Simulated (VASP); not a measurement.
# K3TaO3 in VASP: notebook

Runs on K3TaO3. Level: PBE. Tasks: single point.

Program: VASP 6.6.1. These are calculated values, not measurements. Logs are shortened: lines on timing, memory, paths and dates and some standing lists are left out, and cuts for length are marked.

### Step 1. The cell of the first run

The structure is cubic, space group Pm-3m (No. 221). Conventional cell: a = 5.536 Å, b = 5.536 Å, c = 5.536 Å, α = 90.00°, β = 90.00°, γ = 90.00°. Within 3.6 Å of K (site symmetry 4/mmm) lie 2 Ta at 2.77 Å and 4 O at 2.77 Å. Within 3.6 Å of Ta (site symmetry m-3m) lie 6 K at 2.77 Å. Within 3.6 Å of O (site symmetry 4/mmm) lie 4 K at 2.77 Å.

The cell was generated, and may not be a known phase.

### Step 2. Single point, PBE

INCAR reads:

```
SYSTEM = K3TaO3
  PREC = Accurate
  ENCUT = 600
  EDIFF = 1E-6
  ISMEAR = 0
  SIGMA = 0.15
  LREAL = .FALSE.
  LASPH = .TRUE.
  NELM = 120
  ALGO = Normal
  ISIF = 2
  LWAVE = .FALSE.
  LCHARG = .TRUE.
  GGA = PE
  LELF = .TRUE.
  LVHAR = .TRUE.
  NBANDS = 37
  GGA_COMPAT = .FALSE.
```

KPOINTS reads:

```
Automatic mesh
0
G
  2 2 2
  0 0 0
```

POSCAR reads:

```
K3TaO3
1.0
    5.5355739301      0.0000000000      0.0000000000
    0.0000000000      5.5355739301      0.0000000000
    0.0000000000      0.0000000000      5.5355739301
K Ta O
3 1 3
Direct
    0.5000000000      0.5000000000      0.0000000000
    0.0000000000      0.5000000000      0.5000000000
    0.5000000000      0.0000000000      0.5000000000
    0.5000000000      0.5000000000      0.5000000000
    0.5000000000      0.0000000000      0.0000000000
    0.0000000000      0.5000000000      0.0000000000
    0.0000000000      0.0000000000      0.5000000000
```

Potentials or basis: VASP PAW PBE potentials, release 64 (K_sv, Ta_pv, O).

On the command line:

```bash
cat potpaw_PBE.64/K_sv/POTCAR potpaw_PBE.64/Ta_pv/POTCAR potpaw_PBE.64/O/POTCAR > POTCAR
mpirun -np 1 vasp_std > vasp.out
```

OUTCAR:

```text
SYSTEM = K3TaO3
   PREC = Accurate
   ENCUT = 600
   EDIFF = 1E-6
   ISMEAR = 0
   LREAL = .FALSE.
   LASPH = .TRUE.
   NELM = 120
   ISIF = 2
   GGA = PE

 ion  position               nearest neighbor table
   1  0.500  0.500  0.000-   4 2.77   5 2.77   6 2.77   4 2.77   5 2.77   6 2.77
   2  0.000  0.500  0.500-   4 2.77   6 2.77   7 2.77   6 2.77   7 2.77   4 2.77
   3  0.500  0.000  0.500-   4 2.77   5 2.77   7 2.77   5 2.77   4 2.77   7 2.77
   4  0.500  0.500  0.500-   1 2.77   2 2.77   3 2.77   1 2.77   3 2.77   2 2.77
   5  0.500  0.000  0.000-   1 2.77   3 2.77   3 2.77   1 2.77
   6  0.000  0.500  0.000-   1 2.77   2 2.77   2 2.77   1 2.77
   7  0.000  0.000  0.500-   2 2.77   3 2.77   2 2.77   3 2.77

  LATTYP: Found a simple cubic cell.
 ALAT       =     5.5355739301

  Lattice vectors:

 A1 = (   5.5355739301,   0.0000000000,   0.0000000000)
 A2 = (   0.0000000000,   5.5355739301,   0.0000000000)
 A3 = (   0.0000000000,   0.0000000000,   5.5355739301)

Analysis of symmetry for initial positions (statically):
=====================================================================
 Subroutine PRICEL returns:
 Original cell was already a primitive cell.

 Routine SETGRP: Setting up the symmetry group for a
 simple cubic supercell.

 Subroutine GETGRP returns: Found 48 space group operations
 (whereof 48 operations were pure point group operations)
 out of a pool of 48 trial point group operations.

The static configuration has the point symmetry O_h .

Analysis of symmetry for dynamics (positions and initial velocities):
=====================================================================
 Subroutine PRICEL returns:
 Original cell was already a primitive cell.

 Routine SETGRP: Setting up the symmetry group for a
 simple cubic supercell.

 Subroutine GETGRP returns: Found 48 space group operations
 (whereof 48 operations were pure point group operations)
 out of a pool of 48 trial point group operations.

The dynamic configuration has the point symmetry O_h .

 Subroutine INISYM returns: Found 48 space group operations
 (whereof 48 operations are pure point group operations),
 and found     1 'primitive' translations

----------------------------------------------------------------------------------------

                                     Primitive cell

  volume of cell :     169.6243

  direct lattice vectors                    reciprocal lattice vectors
     5.535573930  0.000000000  0.000000000     0.180649742  0.000000000  0.000000000
     0.000000000  5.535573930  0.000000000     0.000000000  0.180649742  0.000000000
     0.000000000  0.000000000  5.535573930     0.000000000  0.000000000  0.180649742

  length of vectors
     5.535573930  5.535573930  5.535573930     0.180649742  0.180649742  0.180649742

  position of ions in fractional coordinates (direct lattice)
     0.500000000  0.500000000  0.000000000
     0.000000000  0.500000000  0.500000000
     0.500000000  0.000000000  0.500000000
     0.500000000  0.500000000  0.500000000
     0.500000000  0.000000000  0.000000000
     0.000000000  0.500000000  0.000000000
     0.000000000  0.000000000  0.500000000

  ion indices of the primitive-cell ions
   primitive index   ion index
                 1           1
                 2           2
                 3           3
                 4           4
                 5           5
                 6           6
                 7           7

----------------------------------------------------------------------------------------

 KPOINTS: Automatic mesh

Automatic generation of k-mesh.
 Grid dimensions read from file:
 generate k-points for:    2    2    2

 Generating k-lattice:

  Cartesian coordinates                     Fractional coordinates (reciprocal lattice)
     0.090324871  0.000000000  0.000000000     0.500000000  0.000000000  0.000000000
     0.000000000  0.090324871  0.000000000     0.000000000  0.500000000  0.000000000
     0.000000000  0.000000000  0.090324871     0.000000000  0.000000000  0.500000000

  Length of vectors
     0.090324871  0.090324871  0.090324871

  Shift w.r.t. Gamma in fractional coordinates (k-lattice)
     0.000000000  0.000000000  0.000000000

 Subroutine IBZKPT returns following result:
 ===========================================

 Found      4 irreducible k-points:

 Following reciprocal coordinates:
            Coordinates               Weight
  0.000000  0.000000  0.000000      1.000000
  0.500000  0.000000  0.000000      3.000000
  0.500000  0.500000  0.000000      3.000000
  0.500000  0.500000  0.500000      1.000000
   k-points           NKPTS =      4   k-points in BZ     NKDIM =      4   number of bands    NBANDS=     37
   number of dos      NEDOS =    301   number of ions     NIONS =      7
   total plane-waves  NPLWV = 110592
   dimension x,y,z NGX =    48 NGY =   48 NGZ =   48
   dimension x,y,z NGXF=    96 NGYF=   96 NGZF=   96
   ions per type =               3   1   3
   NGX,Y,Z   is equivalent  to a cutoff of  14.42, 14.42, 14.42 a.u.
   NGXF,Y,Z  is equivalent  to a cutoff of  28.83, 28.83, 28.83 a.u.
 SYSTEM =  K3TaO3
   PREC   = accura    normal or accurate (medium, high low for compatibility)
   ISTART =      0    job   : 0-new  1-cont  2-samecut
   ICHARG =      2    charge: 1-file 2-atom 10-const
   ISPIN  =      1    spin polarized calculation?
   LNONCOLLINEAR =      F non collinear calculations
   LSORBIT =      F    spin-orbit coupling
   LASPH  =      T    aspherical Exc in radial PAW
   ENCUT  =  600.0 eV  44.10 Ry    6.64 a.u.  11.06 11.06 11.06*2*pi/ulx,y,z
   NELM   =    120;   NELMIN=  2; NELMDL= -5     # of ELM steps
   EDIFF  = 0.1E-05   stopping-criterion for ELM
   LREAL  =      F    real-space projection
   EDIFFG = 0.1E-04   stopping-criterion for IOM
   NSW    =      0    number of steps for IOM
   IBRION =     -1    ionic relax: 0-MD 1-quasi-New 2-CG
   NFREE  =      0    steps in history (QN), initial steepest desc. (CG)
   ISIF   =      2    stress and relaxation
   ISYM   =      2    0-nonsym 1-usesym 2-fastsym
   POTIM  = 0.5000    time-step for ionic-motion
   TEBEG  =    0.0;   TEEND  =   0.0 temperature during run
   PSTRESS=    0.0 pullay stress
   NELECT =      56.0000    total number of electrons
   NUPDOWN=      -1.0000    fix difference up-down
   EMIN   =  10.00;   EMAX   =-10.00  energy-range for DOS
   EFERMI =   0.00;   METHOD = LEGACY
   ISMEAR =     0;   SIGMA  =   0.15  broadening in eV -4-tet -1-fermi 0-gaus
   EFERMI_NEDOS =   21; number of points for ismear=-14 and -15
   IALGO  =     38    algorithm
   IMIX   =      4    mixing-type and parameters
     AMIX     =   0.40;   BMIX     =  1.00
     AMIX_MAG =   1.60;   BMIX_MAG =  1.00
  volume/ion in A,a.u.               =      24.23       163.53
  Fermi-wavevector in a.u.,A,eV,Ry     =   1.131466  2.138161 17.418388  1.280215
  Thomas-Fermi vector in A             =   2.268165
   LORBIT       =      0    0 simple, 1 ext, 2 COOP (PROOUT), +10 PAW based schemes
   GGA     = PE    functional components
   LHFCALC =     F    Hartree Fock is set to
   AEXX    =    0.0000 exact exchange contribution
   IVDW    =     0    specifies the selected vdW correction
   LEPSILON=     F    determine dielectric tensor
   LRPA    =     F    only Hartree local field effects (RPA)
 non-spin polarized calculation
 Gauss-broadening in eV      SIGMA  =   0.15
  energy-cutoff  :      600.00
  volume of cell :      169.62
 maximum number of plane-waves:      5695
 NGX is ok and might be reduce to    48

 number of electron      55.9999998 magnetization

 Free energy of the ion-electron system (eV)
  ---------------------------------------------------
  ext. energy  EPLUGINS =         0.00000000
  ---------------------------------------------------
  free energy    TOTEN  =       -20.04252929 eV

  energy without entropy =      -19.82675098  energy(sigma->0) =      -19.93464013

 E-fermi :  -1.1407     XC(G=0):  -8.1490

 val. band max:       -1.2187034404   @ k =   0.5000   0.0000   0.0000
 cond. band min:      -1.1261956465   @ k =   0.5000   0.0000   0.0000
 fundamental gap:      0.0925077939
 Fermi energy:        -1.1407021101

 k-point     1 :       0.0000    0.0000    0.0000
  band No.  band energies     occupation
      1     -36.3202      2.00000
      2     -36.3202      2.00000
      3     -36.3202      2.00000
      4     -30.0206      2.00000
      5     -29.9700      2.00000
      6     -29.9700      2.00000
[... 29 lines left out ...]
     36       5.2351      0.00000
     37       5.2351      0.00000

 k-point     2 :       0.5000    0.0000    0.0000
  band No.  band energies     occupation
      1     -36.3281      2.00000
      2     -36.3201      2.00000
      3     -36.3201      2.00000
      4     -30.0032      2.00000
      5     -29.9694      2.00000
      6     -29.9549      2.00000
[... 29 lines left out ...]
     36       3.9440      0.00000
     37       6.3857      0.00000

 k-point     3 :       0.5000    0.5000    0.0000
  band No.  band energies     occupation
      1     -36.3281      2.00000
      2     -36.3281      2.00000
      3     -36.3201      2.00000
      4     -29.9858      2.00000
      5     -29.9542      2.00000
      6     -29.9542      2.00000
[... 29 lines left out ...]
     36       3.2693      0.00000
     37       6.5744      0.00000

 k-point     4 :       0.5000    0.5000    0.5000
  band No.  band energies     occupation
      1     -36.3280      2.00000
      2     -36.3280      2.00000
      3     -36.3280      2.00000
      4     -29.9536      2.00000
      5     -29.9536      2.00000
      6     -29.9536      2.00000
[... 29 lines left out ...]
     36       2.5379      0.00000
     37       6.0726      0.00000

------------------------ aborting loop because EDIFF is reached ----------------------------------------

  FORCE on cell =-STRESS in cart. coord.  units (eV):
  Direction    XX          YY          ZZ          XY          YZ          ZX
  --------------------------------------------------------------------------------------
  -------------------------------------------------------------------------------------
  Total        0.5651961      0.5651961      0.5651961      0.0000000      0.0000000      0.0000000
  in kB        5.3385311      5.3385311      5.3385311      0.0000000      0.0000000      0.0000000
  external PRESSURE =       5.3385311 kB  Pullay stress =       0.0000000 kB

 VOLUME and BASIS-vectors are now :
 -----------------------------------------------------------------------------
  energy-cutoff  :      600.00
  volume of cell :      169.62
      direct lattice vectors                 reciprocal lattice vectors
     5.535573930  0.000000000  0.000000000     0.180649742  0.000000000  0.000000000
     0.000000000  5.535573930  0.000000000     0.000000000  0.180649742  0.000000000
     0.000000000  0.000000000  5.535573930     0.000000000  0.000000000  0.180649742

 POSITION                                       TOTAL-FORCE (eV/Angst)
 -----------------------------------------------------------------------------------
      2.76779      2.76779      0.00000         0.000000      0.000000      0.000000
      0.00000      2.76779      2.76779         0.000000      0.000000      0.000000
      2.76779      0.00000      2.76779         0.000000      0.000000      0.000000
      2.76779      2.76779      2.76779         0.000000      0.000000      0.000000
      2.76779      0.00000      0.00000         0.000000      0.000000      0.000000
      0.00000      2.76779      0.00000         0.000000      0.000000      0.000000
      0.00000      0.00000      2.76779         0.000000      0.000000      0.000000
 -----------------------------------------------------------------------------------
    total drift:                                0.000000      0.000000      0.000000

  FREE ENERGIE OF THE ION-ELECTRON SYSTEM (eV)
  ---------------------------------------------------
  free  energy   TOTEN  =       -20.0425292884 eV

  energy  without entropy=      -19.8267509763  energy(sigma->0) =      -19.93464013
```

It took 53 s on 1 thread of Intel Xeon 8481C, shared host; peak memory 0.33 GiB.

Results:

| Item | Value |
| --- | --- |
| Free energy | -20.0425 eV |
| Pressure | 0.5 GPa |
| Band gap on the k mesh | zero (bands 28 and 29 overlap by 0.55 eV) |

Caveat: the k points lie up to 0.57 Å⁻¹ apart, too coarse for converged energies and pressures of a metal; spin-orbit coupling is left out, which moves the levels of the heavy elements.

### Step 3. Single point, PBE

This run uses another cell than the first one, of 16.53 Å³/atom.

INCAR reads:

```
PREC     = Accurate       # precision mode
ENCUT    = 600            # plane-wave cutoff, eV
EDIFF    = 1E-6           # SCF threshold, eV
ISMEAR   = 0              # smearing method
SIGMA    = 0.15           # smearing width, eV
LREAL    = F              # projectors in reciprocal space
LASPH    = T              # aspherical terms in the spheres
NELM     = 120            # most SCF steps
ALGO     = Normal         # electronic algorithm
ISIF     = 2              # what is computed and relaxed
LWAVE    = F              # write WAVECAR
LCHARG   = T              # write CHGCAR
GGA      = PE             # functional
LELF     = T              # ELF
LVHAR    = T            
NBANDS   = 37             # bands
GGA_COMPAT= F
```

KPOINTS reads:

```
regular mesh
0
Gamma
  3 3 3
```

POSCAR reads:

```
K3TaO3
1.0
    3.4367219318      1.9841923325      2.8277083669
   -3.4367219318      1.9841923325      2.8277083669
    0.0000000000     -3.9683846650      2.8277083669
K Ta O
3 1 3
Direct
    0.0000000000      0.5000000000      0.5000000000
    0.5000000000      0.5000000000      0.0000000000
    0.5000000000      0.0000000000      0.5000000000
    0.0000000000      0.0000000000      0.0000000000
    0.5000000000      0.0000000000      0.0000000000
    0.0000000000      0.0000000000      0.5000000000
    0.0000000000      0.5000000000      0.0000000000
```

Potentials or basis: VASP PAW PBE potentials, release 64 (K_sv, Ta_pv, O).

On the command line:

```bash
cat potpaw_PBE.64/K_sv/POTCAR potpaw_PBE.64/Ta_pv/POTCAR potpaw_PBE.64/O/POTCAR > POTCAR
mpirun -np 1 vasp_std > vasp.out
```

Run time: 40 s. Hardware: 1 thread of Intel Xeon 8481C, shared host; peak memory 0.26 GiB.

It converged, with:

| Property | Result |
| --- | --- |
| Free energy | -35.9598 eV |
| Pressure | 0.5 GPa |
| Band gap on the k mesh | zero (bands 28 and 29 overlap by 1.61 eV) |

Stress tensor (GPa, compression positive):
```
0.59 0.00 0.00
0.00 0.59 0.00
0.00 0.00 0.25
```

Levels at points of the mesh, in eV from the Fermi level:
```
           k point  band 25  band 26  band 27  band 28  band 29  band 30
(0.00, 0.00, 0.00)    -2.77    -2.77    -2.76    -1.04    -1.04    -1.04
```

Caveat: the k points lie up to 0.43 Å⁻¹ apart, too coarse for converged energies and pressures of a metal; spin-orbit coupling is left out, which moves the levels of the heavy elements.

The gap in the log of VASP goes by the Fermi energy; the results here count the filled bands.